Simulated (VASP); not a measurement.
# BeB2 in VASP: notebook

Runs on BeB2. Level: PBE. Tasks: single point.

Program: VASP 6.6.1. These are calculated values, not measurements. Logs are shortened: lines on timing, memory, paths and dates and some standing lists are left out, and cuts for length are marked.

## (1) The cell of the first run

The cell holds a sheet with vacuum, 3 atoms: a = 3.033 Å, b = 3.033 Å, c = 15.000 Å, α = 90.00°, β = 90.00°, γ = 120.00°.

## (2) Single point, PBE

Input file INCAR:

```
PREC     = Accurate       # precision mode
ENCUT    = 520            # plane-wave cutoff, eV
EDIFF    = 1E-6           # SCF threshold, eV
ISMEAR   = 0              # smearing method
SIGMA    = 0.1            # smearing width, eV
LREAL    = False          # projectors in reciprocal space
LASPH    = True           # aspherical terms in the spheres
NELM     = 60             # most SCF steps
ALGO     = Normal         # electronic algorithm
ISIF     = 2              # what is computed and relaxed
LWAVE    = False          # write WAVECAR
LCHARG   = True           # write CHGCAR
LDIPOL   = True         
IDIPOL   = 3            
DIPOL    = 0.5 0.5 0.494
GGA      = PE             # functional
LELF     = True           # ELF
LVHAR    = True         
LVACPOTAV= True         
NBANDS   = 11             # bands
```

Input file KPOINTS:

```
regular mesh
0
Gamma
  6 6 1
```

Input file POSCAR:

```
BeB2
1.0
    3.0332404700      0.0000000000      0.0000000000
   -1.5166202400      2.6268633000      0.0000000000
    0.0000000000      0.0000000000     15.0000000000
Be B
1 2
Direct
    0.0000000000      0.0000000000      0.5191371600
    0.3333333300      0.6666666700      0.4808628400
    0.6666666700      0.3333333300      0.4808628400
```

Potentials or basis: VASP PAW PBE potentials, release 64 (Be, B).

Started as:

```sh
cat potpaw_PBE.64/Be/POTCAR potpaw_PBE.64/B/POTCAR > POTCAR
mpirun -np 1 vasp_std > vasp.out
```

OUTCAR:

```text
PREC = Accurate
   ENCUT = 520
   EDIFF = 1E-6
   ISMEAR = 0
   LREAL = False
   LASPH = True
   NELM = 60
   ISIF = 2
   GGA = PE

 ion  position               nearest neighbor table
   1  0.000  0.000  0.519-   2 1.84   3 1.84   3 1.84   2 1.84   3 1.84   2 1.84
   2  0.333  0.667  0.481-   3 1.75   3 1.75   3 1.75   1 1.84   1 1.84   1 1.84
   3  0.667  0.333  0.481-   2 1.75   2 1.75   2 1.75   1 1.84   1 1.84   1 1.84

  LATTYP: Found a hexagonal cell.
 ALAT       =     3.0332404700
 C/A-ratio  =     4.9452063390

  Lattice vectors:

 A1 = (   3.0332404700,   0.0000000000,   0.0000000000)
 A2 = (  -1.5166202400,   2.6268633000,   0.0000000000)
 A3 = (   0.0000000000,   0.0000000000,  15.0000000000)

Analysis of symmetry for initial positions (statically):
=====================================================================
 Subroutine PRICEL returns:
 Original cell was already a primitive cell.

 Routine SETGRP: Setting up the symmetry group for a
 hexagonal supercell.

 Subroutine GETGRP returns: Found 12 space group operations
 (whereof 12 operations were pure point group operations)
 out of a pool of 24 trial point group operations.

The static configuration has the point symmetry C_6v.

Analysis of symmetry for dynamics (positions and initial velocities):
=====================================================================
 Subroutine PRICEL returns:
 Original cell was already a primitive cell.

 Routine SETGRP: Setting up the symmetry group for a
 hexagonal supercell.

 Subroutine GETGRP returns: Found 12 space group operations
 (whereof 12 operations were pure point group operations)
 out of a pool of 24 trial point group operations.

The dynamic configuration has the point symmetry C_6v.

 Subroutine INISYM returns: Found 12 space group operations
 (whereof 12 operations are pure point group operations),
 and found     1 'primitive' translations

----------------------------------------------------------------------------------------

                                     Primitive cell

  volume of cell :     119.5186

  direct lattice vectors                    reciprocal lattice vectors
     3.033240470  0.000000000  0.000000000     0.329680423  0.190341082  0.000000000
    -1.516620240  2.626863300  0.000000000     0.000000000  0.380682162  0.000000000
     0.000000000  0.000000000 15.000000000     0.000000000  0.000000000  0.066666667

  length of vectors
     3.033240470  3.033240470 15.000000000     0.380682162  0.380682162  0.066666667

  position of ions in fractional coordinates (direct lattice)
     0.000000000  0.000000000  0.519137160
     0.333333330  0.666666670  0.480862840
     0.666666670  0.333333330  0.480862840

  ion indices of the primitive-cell ions
   primitive index   ion index
                 1           1
                 2           2
                 3           3

----------------------------------------------------------------------------------------

 KPOINTS: regular mesh

Automatic generation of k-mesh.
 Grid dimensions read from file:
 generate k-points for:    6    6    1

 Generating k-lattice:

  Cartesian coordinates                     Fractional coordinates (reciprocal lattice)
     0.054946737  0.031723514  0.000000000     0.166666667 -0.000000000  0.000000000
     0.000000000  0.063447027  0.000000000     0.000000000  0.166666667  0.000000000
     0.000000000  0.000000000  0.066666667     0.000000000  0.000000000  1.000000000

  Length of vectors
     0.063447027  0.063447027  0.066666667

  Shift w.r.t. Gamma in fractional coordinates (k-lattice)
     0.000000000  0.000000000  0.000000000

 Subroutine IBZKPT returns following result:
 ===========================================

 Found      7 irreducible k-points:

 Following reciprocal coordinates:
            Coordinates               Weight
  0.000000  0.000000  0.000000      1.000000
  0.166667  0.000000  0.000000      6.000000
  0.333333 -0.000000  0.000000      6.000000
  0.500000  0.000000  0.000000      3.000000
  0.166667  0.166667  0.000000      6.000000
  0.333333  0.166667  0.000000     12.000000
  0.333333  0.333333  0.000000      2.000000
   k-points           NKPTS =      7   k-points in BZ     NKDIM =      7   number of bands    NBANDS=     11
   number of dos      NEDOS =    301   number of ions     NIONS =      3
   total plane-waves  NPLWV =  64512
   dimension x,y,z NGX =    24 NGY =   24 NGZ =  112
   dimension x,y,z NGXF=    48 NGYF=   48 NGZF=  224
   ions per type =               1   2
   NGX,Y,Z   is equivalent  to a cutoff of  13.15, 13.15, 12.41 a.u.
   NGXF,Y,Z  is equivalent  to a cutoff of  26.31, 26.31, 24.83 a.u.
 SYSTEM =  unknown system
   PREC   = accura    normal or accurate (medium, high low for compatibility)
   ISTART =      0    job   : 0-new  1-cont  2-samecut
   ICHARG =      2    charge: 1-file 2-atom 10-const
   ISPIN  =      1    spin polarized calculation?
   LNONCOLLINEAR =      F non collinear calculations
   LSORBIT =      F    spin-orbit coupling
   LASPH  =      T    aspherical Exc in radial PAW
   ENCUT  =  520.0 eV  38.22 Ry    6.18 a.u.   5.64  5.64 27.89*2*pi/ulx,y,z
   NELM   =     60;   NELMIN=  2; NELMDL= -5     # of ELM steps
   EDIFF  = 0.1E-05   stopping-criterion for ELM
   LREAL  =      F    real-space projection
   EDIFFG = 0.1E-04   stopping-criterion for IOM
   NSW    =      0    number of steps for IOM
   IBRION =     -1    ionic relax: 0-MD 1-quasi-New 2-CG
   NFREE  =      0    steps in history (QN), initial steepest desc. (CG)
   ISIF   =      2    stress and relaxation
   ISYM   =      2    0-nonsym 1-usesym 2-fastsym
   POTIM  = 0.5000    time-step for ionic-motion
   TEBEG  =    0.0;   TEEND  =   0.0 temperature during run
   PSTRESS=    0.0 pullay stress
   NELECT =       8.0000    total number of electrons
   NUPDOWN=      -1.0000    fix difference up-down
   EMIN   =  10.00;   EMAX   =-10.00  energy-range for DOS
   EFERMI =   0.00;   METHOD = LEGACY
   ISMEAR =     0;   SIGMA  =   0.10  broadening in eV -4-tet -1-fermi 0-gaus
   EFERMI_NEDOS =   21; number of points for ismear=-14 and -15
   IALGO  =     38    algorithm
   IMIX   =      4    mixing-type and parameters
     AMIX     =   0.40;   BMIX     =  1.00
     AMIX_MAG =   1.60;   BMIX_MAG =  1.00
  volume/ion in A,a.u.               =      39.84       268.85
  Fermi-wavevector in a.u.,A,eV,Ry     =   0.664701  1.256103  6.011426  0.441827
  Thomas-Fermi vector in A             =   1.738469
   LORBIT       =      0    0 simple, 1 ext, 2 COOP (PROOUT), +10 PAW based schemes
   GGA     = PE    functional components
   LHFCALC =     F    Hartree Fock is set to
   AEXX    =    0.0000 exact exchange contribution
   IVDW    =     0    specifies the selected vdW correction
   LEPSILON=     F    determine dielectric tensor
   LRPA    =     F    only Hartree local field effects (RPA)
 non-spin polarized calculation
 Gauss-broadening in eV      SIGMA  =   0.10
  energy-cutoff  :      520.00
  volume of cell :      119.52
 maximum number of plane-waves:      3247
 NGX is ok and might be reduce to    24
   NGX = 11   NGY = 11   NGZ = 55

 number of electron       8.0000000 magnetization

 dipolmoment           0.000000      0.000000     -0.067881 electrons x Angstroem

 Free energy of the ion-electron system (eV)
  ---------------------------------------------------
  ext. energy  EPLUGINS =         0.00000000
  ---------------------------------------------------
  free energy    TOTEN  =       -16.44540707 eV

  energy without entropy =      -16.43678505  energy(sigma->0) =      -16.44109606

 E-fermi :  -1.6708     XC(G=0):  -3.0543

 val. band max:       -2.9827405776   @ k =   0.0000   0.0000   0.0000
 cond. band min:      -1.6601770284   @ k =   0.5000   0.0000   0.0000
 fundamental gap:      1.3225635491
 Fermi energy:        -1.6708023048

 k-point     1 :       0.0000    0.0000    0.0000
  band No.  band energies     occupation
      1     -15.2405      2.00000
      2      -7.3048      2.00000
      3      -2.9827      2.00000
      4      -2.9827      2.00000
      5      -0.4327      0.00000
      6      -0.2580      0.00000
      7      -0.2580      0.00000
      8       1.6928      0.00000
      9       2.3658      0.00000
     10       4.1588      0.00000
     11       4.6845      0.00000

 k-point     2 :       0.1667    0.0000    0.0000
  band No.  band energies     occupation
      1     -14.8416      2.00000
      2      -6.8323      2.00000
      3      -5.4358      2.00000
      4      -4.7118      2.00000
      5       0.0711      0.00000
      6       1.3506      0.00000
      7       2.2753      0.00000
      8       2.4727      0.00000
      9       2.9794      0.00000
     10       4.6040      0.00000
     11       5.2859      0.00000

 k-point     3 :       0.3333   -0.0000    0.0000
  band No.  band energies     occupation
      1     -13.6617      2.00000
      2      -8.8060      2.00000
      3      -6.3074      2.00000
      4      -5.1559      2.00000
      5       0.7404      0.00000
      6       2.1439      0.00000
      7       2.4513      0.00000
      8       4.0470      0.00000
      9       4.7753      0.00000
     10       5.9557      0.00000
     11       6.6699      0.00000

 k-point     4 :       0.5000    0.0000    0.0000
  band No.  band energies     occupation
      1     -12.1647      2.00000
      2     -11.0256      2.00000
      3      -6.8582      2.00000
      4      -3.2461      2.00000
      5      -1.6602      0.88056
      6       2.4202      0.00000
      7       3.7175      0.00000
      8       5.1550      0.00000
      9       6.7539      0.00000
     10       7.2323      0.00000
     11       7.4684      0.00000

 k-point     5 :       0.1667    0.1667    0.0000
  band No.  band energies     occupation
      1     -14.0505      2.00000
      2      -7.4090      2.00000
      3      -6.9202      2.00000
      4      -5.5164      2.00000
      5       0.9721      0.00000
      6       3.0191      0.00000
      7       3.3643      0.00000
      8       3.7613      0.00000
      9       3.9569      0.00000
     10       4.2650      0.00000
     11       5.1476      0.00000

 k-point     6 :       0.3333    0.1667    0.0000
  band No.  band energies     occupation
      1     -12.5318      2.00000
      2     -10.0121      2.00000
      3      -7.9215      2.00000
      4      -3.6476      2.00000
      5      -0.3178      0.00000
      6       2.2698      0.00000
      7       4.1331      0.00000
      8       4.8360      0.00000
      9       6.0412      0.00000
     10       6.5871      0.00000
     11       7.3692      0.00000

 k-point     7 :       0.3333    0.3333    0.0000
  band No.  band energies     occupation
      1     -10.9588      2.00000
      2     -10.9588      2.00000
      3      -9.4046      2.00000
      4      -1.6033      0.33958
      5      -1.6033      0.33958
      6       0.8781      0.00000
      7       6.4816      0.00000
      8       6.4816      0.00000
      9       7.1583      0.00000
     10       8.0531      0.00000
     11       8.0531      0.00000

------------------------ aborting loop because EDIFF is reached ----------------------------------------

  FORCE on cell =-STRESS in cart. coord.  units (eV):
  Direction    XX          YY          ZZ          XY          YZ          ZX
  --------------------------------------------------------------------------------------
  -------------------------------------------------------------------------------------
  Total        0.1449313      0.1449313     -0.0357788     -0.0000000      0.0000000      0.0000000
  in kB        1.9428403      1.9428403     -0.4796244     -0.0000000      0.0000000      0.0000000
  external PRESSURE =       1.1353521 kB  Pullay stress =       0.0000000 kB

 VOLUME and BASIS-vectors are now :
 -----------------------------------------------------------------------------
  energy-cutoff  :      520.00
  volume of cell :      119.52
      direct lattice vectors                 reciprocal lattice vectors
     3.033240470  0.000000000  0.000000000     0.329680423  0.190341082  0.000000000
    -1.516620240  2.626863300  0.000000000     0.000000000  0.380682162  0.000000000
     0.000000000  0.000000000 15.000000000     0.000000000  0.000000000  0.066666667

 POSITION                                       TOTAL-FORCE (eV/Angst)
 -----------------------------------------------------------------------------------
      0.00000      0.00000      7.78706        -0.000000      0.000000     -0.051398
     -0.00000      1.75124      7.21294        -0.000000     -0.000000      0.025699
      1.51662      0.87562      7.21294         0.000000     -0.000000      0.025699
 -----------------------------------------------------------------------------------
    total drift:                                0.000000      0.000000     -0.000039

  FREE ENERGIE OF THE ION-ELECTRON SYSTEM (eV)
  ---------------------------------------------------
  free  energy   TOTEN  =       -16.4454070701 eV

  energy  without entropy=      -16.4367850471  energy(sigma->0) =      -16.44109606

 vacuum level on the upper side and lower side of the slab         1.232         2.774
```

It took 8.1 s on 1 thread of Intel Xeon 6975P-C (Granite Rapids), shared host; peak memory 0.23 GiB.

What came out:

```
Free energy            : -16.4454 eV
Largest force          : 0.051 eV/Å
Band gap on the k mesh : zero (band 4 reaches -1.60 eV, above the bottom of band 5 at -1.66 eV)
```

Forces on the atoms (eV/Å):
```
Be   0.000  0.000 -0.051
B    0.000  0.000  0.026
B    0.000  0.000  0.026
```

Caveat: the k points lie up to 0.40 Å⁻¹ apart.

## (3) Single point, PBE

This run uses another cell than the first one, of 66.61 Å³/atom, 1.672 times its volume.

Input file INCAR:

```
PREC = Accurate
ENCUT = 520
EDIFF = 1E-6
ISMEAR = 0
SIGMA = 0.1
LREAL = F
LASPH = T
NELM = 100
ALGO = Normal
ISIF = 2
LWAVE = F
LCHARG = T
LDIPOL = T
IDIPOL = 3
DIPOL = 0.5 0.5 0.297
GGA = PE
LELF = T
LVHAR = T
LVACPOTAV = T
NBANDS = 11
```

Input file KPOINTS:

```
Automatic mesh
0
Gamma
  6 6 1
```

Input file POSCAR:

```
BeB2
1.0
    3.0411458019      0.0000000029      0.0000000000
   -1.5205729035      2.6337095196      0.0000000000
    0.0000000000      0.0000000000     24.9482296000
Be B
1 2
Direct
    0.0000000000      0.0000000000      0.3115775758
    0.3333333333      0.6666666667      0.2893919515
    0.6666666667      0.3333333333      0.2893919515
```

Potentials or basis: VASP PAW PBE potentials, release 64 (Be, B).

Started as:

```sh
cat potpaw_PBE.64/Be/POTCAR potpaw_PBE.64/B/POTCAR > POTCAR
mpirun -np 1 vasp_std > vasp.out
```

Run time: 15 s. Hardware: 1 thread of Intel Xeon 6975P-C (Granite Rapids), shared host; peak memory 0.31 GiB.

It converged, with:

- Free energy: -16.4466 eV
- Largest force: 0.012 eV/Å
- Band gap on the k mesh: zero (band 4 reaches -2.42 eV, above the bottom of band 5 at -2.50 eV)

Forces in eV/Å, atoms in the order of the input:
```
Be   0.000  0.000 -0.012
B    0.000  0.000  0.006
B    0.000  0.000  0.006
```

Levels at points of the mesh, in eV from the Fermi level:
| k point | band 1 | band 2 | band 3 | band 4 | band 5 | band 6 | band 7 | band 8 | band 9 |
| --- | --- | --- | --- | --- | --- | --- | --- | --- | --- |
| (0.00, 0.00, 0.00) | -13.56 | -5.62 | -1.37 | -1.37 | 1.31 | 1.31 | 1.35 | 3.12 | 3.63 |
| (0.50, 0.00, 0.00) | -10.52 | -9.36 | -5.25 | -1.56 | 0.00 | 4.02 | 5.44 | 6.89 | 8.35 |

Caveat: the k points lie up to 0.40 Å⁻¹ apart.

[end of part 1 of 2]
